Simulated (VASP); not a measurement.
# InAs in VASP: single point with PBE+D3(BJ)

Aim: the single point of InAs with PBE+D3(BJ).

Everything below comes from runs of VASP 6.6.1. Logs are shortened: lines on timing, memory, paths and dates and some standing lists are left out, and cuts for length are marked.

### Step 1. The cell of the first run

The cell holds a slab with vacuum, 4 atoms: a = 4.335 Å, b = 4.335 Å, c = 18.839 Å, α = 90.00°, β = 90.00°, γ = 120.00°.

### Step 2. Single point, PBE+D3(BJ) (layers slid over each other, then relaxed in part)

Input file INCAR:

```
ALGO = Normal
DIPOL = 0.5 0.5 0.344
EDIFF = 1E-6
ENCUT = 400
GGA = PE
GGA_COMPAT = False
IDIPOL = 3
ISIF = 2
ISMEAR = 0
IVDW = 12
LASPH = True
LCHARG = True
LDIPOL = True
LELF = True
LREAL = False
LVACPOTAV = True
LVHAR = True
LWAVE = False
NBANDS = 26
NELM = 120
NELMDL = -8
PREC = Accurate
SIGMA = 0.05
```

Input file KPOINTS:

```
k-points
0
Gamma
  6 6 1
```

Input file POSCAR:

```
InAs
1.0
    4.3353547912      0.0000000000      0.0000000000
   -2.1676773956      3.7545273836      0.0000000000
    0.0000000000      0.0000000000     18.8390652132
In As
2 2
Direct
    0.3333333333      0.6666666667      0.2874600960
    0.2222222222      1.6666666667      0.4636252805
    0.6666666667      0.3333333333      0.2388653550
    0.5555555556      1.3333333333      0.3845312630
```

Potentials or basis: VASP PAW PBE potentials, release 64 (In_d, As).

The run is started by

```bash
$ cat potpaw_PBE.64/In_d/POTCAR potpaw_PBE.64/As/POTCAR > POTCAR
$ mpirun -np 1 vasp_std > vasp.out
```

OUTCAR:

```text
EDIFF = 1E-6
   ENCUT = 400
   GGA = PE
   ISIF = 2
   ISMEAR = 0
   IVDW = 12
   LASPH = True
   LREAL = False
   NELM = 120
   NELMDL = -8
   PREC = Accurate
 IVDW          = 12

 ion  position               nearest neighbor table
   1  0.333  0.667  0.287-   3 2.67   3 2.67   3 2.67   4 2.78   4 3.14   2 3.35   4 3.45
   2  0.222  0.667  0.464-   4 2.91   4 2.91   4 2.91   1 3.35
   3  0.667  0.333  0.239-   1 2.67   1 2.67   1 2.67   4 2.79
   4  0.556  0.333  0.385-   1 2.78   3 2.79   2 2.91   2 2.91   2 2.91   1 3.14   1 3.45

  LATTYP: Found a hexagonal cell.
 ALAT       =     4.3353547912
 C/A-ratio  =     4.3454494777

  Lattice vectors:

 A1 = (   4.3353547912,   0.0000000000,   0.0000000000)
 A2 = (  -2.1676773956,   3.7545273836,   0.0000000000)
 A3 = (   0.0000000000,   0.0000000000,  18.8390652132)

Analysis of symmetry for initial positions (statically):
=====================================================================
 Subroutine PRICEL returns:
 Original cell was already a primitive cell.

 Routine SETGRP: Setting up the symmetry group for a
 hexagonal supercell.

 Subroutine GETGRP returns: Found  1 space group operations
 (whereof  1 operations were pure point group operations)
 out of a pool of 24 trial point group operations.

The static configuration has the point symmetry C_1 .

Analysis of symmetry for dynamics (positions and initial velocities):
=====================================================================
 Subroutine PRICEL returns:
 Original cell was already a primitive cell.

 Routine SETGRP: Setting up the symmetry group for a
 hexagonal supercell.

 Subroutine GETGRP returns: Found  1 space group operations
 (whereof  1 operations were pure point group operations)
 out of a pool of 24 trial point group operations.

The dynamic configuration has the point symmetry C_1 .

 Subroutine INISYM returns: Found  1 space group operations
 (whereof  1 operations are pure point group operations),
 and found     1 'primitive' translations

----------------------------------------------------------------------------------------

                                     Primitive cell

  volume of cell :     306.6474

  direct lattice vectors                    reciprocal lattice vectors
     4.335354791  0.000000000  0.000000000     0.230661629  0.133172554  0.000000000
    -2.167677396  3.754527384  0.000000000     0.000000000  0.266345108  0.000000000
     0.000000000  0.000000000 18.839065213     0.000000000  0.000000000  0.053081190

  length of vectors
     4.335354791  4.335354791 18.839065213     0.266345108  0.266345108  0.053081190

  position of ions in fractional coordinates (direct lattice)
     0.333333333  0.666666667  0.287460096
     0.222222222  0.666666667  0.463625280
     0.666666667  0.333333333  0.238865355
     0.555555556  0.333333333  0.384531263

  ion indices of the primitive-cell ions
   primitive index   ion index
                 1           1
                 2           2
                 3           3
                 4           4

----------------------------------------------------------------------------------------

 KPOINTS: k-points

Automatic generation of k-mesh.
 Grid dimensions read from file:
 generate k-points for:    6    6    1

 Generating k-lattice:

  Cartesian coordinates                     Fractional coordinates (reciprocal lattice)
     0.038443605  0.022195426  0.000000000     0.166666667 -0.000000000  0.000000000
     0.000000000  0.044390851  0.000000000     0.000000000  0.166666667  0.000000000
     0.000000000  0.000000000  0.053081190     0.000000000  0.000000000  1.000000000

  Length of vectors
     0.044390851  0.044390851  0.053081190

  Shift w.r.t. Gamma in fractional coordinates (k-lattice)
     0.000000000  0.000000000  0.000000000

 Subroutine IBZKPT returns following result:
 ===========================================

 Found     20 irreducible k-points:

 Following reciprocal coordinates:
            Coordinates               Weight
  0.000000  0.000000  0.000000      1.000000
  0.166667  0.000000  0.000000      2.000000
  0.000000  0.166667  0.000000      2.000000
 -0.166667  0.166667  0.000000      2.000000
  0.333333  0.000000  0.000000      2.000000
  0.000000  0.333333  0.000000      2.000000
[... 12 lines left out ...]
  0.500000 -0.166667  0.000000      2.000000
  0.333333  0.333333  0.000000      2.000000
   k-points           NKPTS =     20   k-points in BZ     NKDIM =     20   number of bands    NBANDS=     26
   number of dos      NEDOS =    301   number of ions     NIONS =      4
   total plane-waves  NPLWV =  98784
   dimension x,y,z NGX =    28 NGY =   28 NGZ =  126
   dimension x,y,z NGXF=    56 NGYF=   56 NGZF=  252
   ions per type =               2   2
   NGX,Y,Z   is equivalent  to a cutoff of  10.74, 10.74, 11.12 a.u.
   NGXF,Y,Z  is equivalent  to a cutoff of  21.47, 21.47, 22.24 a.u.
 SYSTEM =  unknown system
   PREC   = accura    normal or accurate (medium, high low for compatibility)
   ISTART =      0    job   : 0-new  1-cont  2-samecut
   ICHARG =      2    charge: 1-file 2-atom 10-const
   ISPIN  =      1    spin polarized calculation?
   LNONCOLLINEAR =      F non collinear calculations
   LSORBIT =      F    spin-orbit coupling
   LASPH  =      T    aspherical Exc in radial PAW
   ENCUT  =  400.0 eV  29.40 Ry    5.42 a.u.   7.07  7.07 30.72*2*pi/ulx,y,z
   NELM   =    120;   NELMIN=  2; NELMDL= -8     # of ELM steps
   EDIFF  = 0.1E-05   stopping-criterion for ELM
   LREAL  =      F    real-space projection
   EDIFFG = 0.1E-04   stopping-criterion for IOM
   NSW    =      0    number of steps for IOM
   IBRION =     -1    ionic relax: 0-MD 1-quasi-New 2-CG
   NFREE  =      0    steps in history (QN), initial steepest desc. (CG)
   ISIF   =      2    stress and relaxation
   ISYM   =      2    0-nonsym 1-usesym 2-fastsym
   POTIM  = 0.5000    time-step for ionic-motion
   TEBEG  =    0.0;   TEEND  =   0.0 temperature during run
   PSTRESS=    0.0 pullay stress
   NELECT =      36.0000    total number of electrons
   NUPDOWN=      -1.0000    fix difference up-down
   EMIN   =  10.00;   EMAX   =-10.00  energy-range for DOS
   EFERMI =   0.00;   METHOD = LEGACY
   ISMEAR =     0;   SIGMA  =   0.05  broadening in eV -4-tet -1-fermi 0-gaus
   EFERMI_NEDOS =   21; number of points for ismear=-14 and -15
   IALGO  =     38    algorithm
   IMIX   =      4    mixing-type and parameters
     AMIX     =   0.40;   BMIX     =  1.00
     AMIX_MAG =   1.60;   BMIX_MAG =  1.00
  volume/ion in A,a.u.               =      76.66       517.34
  Fermi-wavevector in a.u.,A,eV,Ry     =   0.801609  1.514821  8.742790  0.642577
  Thomas-Fermi vector in A             =   1.909129
   LORBIT       =      0    0 simple, 1 ext, 2 COOP (PROOUT), +10 PAW based schemes
   GGA     = PE    functional components
   LHFCALC =     F    Hartree Fock is set to
   AEXX    =    0.0000 exact exchange contribution
   IVDW    =    12    specifies the selected vdW correction
   LEPSILON=     F    determine dielectric tensor
   LRPA    =     F    only Hartree local field effects (RPA)
 non-spin polarized calculation
 Gauss-broadening in eV      SIGMA  =   0.05
  energy-cutoff  :      400.00
  volume of cell :      306.65
 maximum number of plane-waves:      5613
   NGX = 15   NGY = 15   NGZ = 61

 dipolmoment           0.000000      0.000000     -0.000766 electrons x Angstroem

 number of electron      35.9999988 magnetization

 dipolmoment           0.000000      0.000000      0.001809 electrons x Angstroem

 Free energy of the ion-electron system (eV)
  ---------------------------------------------------
  ext. energy  EPLUGINS =         0.00000000
  ---------------------------------------------------
  free energy    TOTEN  =       -13.75052509 eV

  energy without entropy =      -13.74895827  energy(sigma->0) =      -13.74974168

 E-fermi :  -0.9828     XC(G=0):  -4.0038

 val. band max:       -0.9836069756   @ k =   0.5000   0.5000   0.0000
 cond. band min:      -0.9820422295   @ k =   0.0000   0.0000   0.0000
 fundamental gap:      0.0015647461
 Fermi energy:        -0.9828246802

 k-point     1 :       0.0000    0.0000    0.0000
  band No.  band energies     occupation
      1     -15.7777      2.00000
      2     -15.7507      2.00000
      3     -15.7436      2.00000
      4     -15.6989      2.00000
      5     -15.6569      2.00000
      6     -15.1305      2.00000
[... 18 lines left out ...]
     25       3.1260      0.00000
     26       3.4236      0.00000

 k-point     2 :       0.1667    0.0000    0.0000
  band No.  band energies     occupation
      1     -15.8117      2.00000
      2     -15.7418      2.00000
      3     -15.7244      2.00000
      4     -15.6972      2.00000
      5     -15.6638      2.00000
      6     -15.1284      2.00000
[... 18 lines left out ...]
     25       3.4892      0.00000
     26       3.6206      0.00000

 k-point     3 :       0.0000    0.1667    0.0000
  band No.  band energies     occupation
      1     -15.8017      2.00000
      2     -15.7455      2.00000
      3     -15.7266      2.00000
      4     -15.7035      2.00000
      5     -15.6608      2.00000
      6     -15.1371      2.00000
[... 18 lines left out ...]
     25       3.4250      0.00000
     26       3.6453      0.00000

 k-point     4 :      -0.1667    0.1667    0.0000
  band No.  band energies     occupation
      1     -15.8069      2.00000
      2     -15.7376      2.00000
      3     -15.7257      2.00000
      4     -15.7107      2.00000
      5     -15.6576      2.00000
      6     -15.1449      2.00000
[... 18 lines left out ...]
     25       3.3764      0.00000
     26       3.4736      0.00000

 k-point     5 :       0.3333    0.0000    0.0000
  band No.  band energies     occupation
      1     -15.8592      2.00000
      2     -15.7380      2.00000
      3     -15.7060      2.00000
      4     -15.6858      2.00000
      5     -15.6703      2.00000
      6     -15.1487      2.00000
[... 18 lines left out ...]
     25       4.1729      0.00000
     26       4.3510      0.00000

 k-point     6 :       0.0000    0.3333    0.0000
  band No.  band energies     occupation
      1     -15.8427      2.00000
      2     -15.7450      2.00000
      3     -15.7168      2.00000
      4     -15.6905      2.00000
      5     -15.6623      2.00000
      6     -15.1605      2.00000
[... 311 lines left out ...]
 k-point    17 :      -0.3333    0.5000    0.0000
  band No.  band energies     occupation
      1     -15.8597      2.00000
      2     -15.7586      2.00000
      3     -15.7030      2.00000
      4     -15.6890      2.00000
      5     -15.6583      2.00000
      6     -15.1768      2.00000
[... 18 lines left out ...]
     25       4.4032      0.00000
     26       4.9810      0.00000

 k-point    18 :       0.1667    0.3333    0.0000
  band No.  band energies     occupation
      1     -15.8559      2.00000
      2     -15.7492      2.00000
      3     -15.7137      2.00000
      4     -15.6853      2.00000
      5     -15.6639      2.00000
      6     -15.1651      2.00000
[... 18 lines left out ...]
     25       4.4064      0.00000
     26       4.9485      0.00000

 k-point    19 :       0.5000   -0.1667    0.0000
  band No.  band energies     occupation
      1     -15.8679      2.00000
      2     -15.7486      2.00000
      3     -15.6983      2.00000
      4     -15.6879      2.00000
      5     -15.6668      2.00000
      6     -15.1622      2.00000
[... 18 lines left out ...]
     25       4.5691      0.00000
     26       4.8139      0.00000

 k-point    20 :       0.3333    0.3333    0.0000
  band No.  band energies     occupation
      1     -15.8613      2.00000
      2     -15.7555      2.00000
      3     -15.7034      2.00000
      4     -15.6871      2.00000
      5     -15.6671      2.00000
      6     -15.1691      2.00000
[... 18 lines left out ...]
     25       4.3443      0.00000
     26       4.9593      0.00000

------------------------ aborting loop because EDIFF is reached ----------------------------------------

 Edisp (eV)   -0.89318

 E8    (eV) :    -0.4315

  FORCE on cell =-STRESS in cart. coord.  units (eV):
  Direction    XX          YY          ZZ          XY          YZ          ZX
  --------------------------------------------------------------------------------------
  -------------------------------------------------------------------------------------
  Total      -0.11676    -0.67562     0.02191    -0.10393     0.26864    -1.00549
  in kB      -0.61005    -3.52998     0.11446    -0.54303     1.40357    -5.25351
  external pressure =       -1.34 kB  Pullay stress =        0.00 kB

 VOLUME and BASIS-vectors are now :
 -----------------------------------------------------------------------------
  energy-cutoff  :      400.00
  volume of cell :      306.65
      direct lattice vectors                 reciprocal lattice vectors
     4.335354791  0.000000000  0.000000000     0.230661629  0.133172554  0.000000000
    -2.167677396  3.754527384  0.000000000     0.000000000  0.266345108  0.000000000
     0.000000000  0.000000000 18.839065213     0.000000000  0.000000000  0.053081190

 POSITION                                       TOTAL-FORCE (eV/Angst)
 -----------------------------------------------------------------------------------
     -0.00000      2.50302      5.41548        -0.292322      0.072837     -0.003710
     -0.48171      2.50302      8.73427        -0.032148      0.006822      0.010582
      2.16768      1.25151      4.50000         0.544006     -0.142668     -0.018802
      1.68597      1.25151      7.24421        -0.219535      0.063009      0.011930
 -----------------------------------------------------------------------------------
    total drift:                               -0.000376      0.000064      0.000588

  FREE ENERGIE OF THE ION-ELECTRON SYSTEM (eV)
  ---------------------------------------------------
  free  energy   TOTEN  =       -14.6437060795 eV

  energy  without entropy=      -14.6421392532  energy(sigma->0) =      -14.64292267

 vacuum level on the upper side and lower side of the slab         3.300         3.280
```

Wall time 4.6 min (1 thread of Intel Xeon 8481C, shared host); peak memory 0.36 GiB.

Results:

- Free energy: -14.6437 eV
- Largest force: 0.563 eV/Å
- Band gap on the k mesh: zero (filled and empty bands touch)
- Dispersion energy per atom: -0.223 eV

Forces in eV/Å, atoms in the order of the input:
```
In  -0.292  0.073 -0.004
In  -0.032  0.007  0.011
As   0.544 -0.143 -0.019
As  -0.220  0.063  0.012
```

Caveat: the cell differs from its parent crystal (layers slid over each other, then relaxed in part); spin-orbit coupling is left out, which moves the levels of the heavy elements.
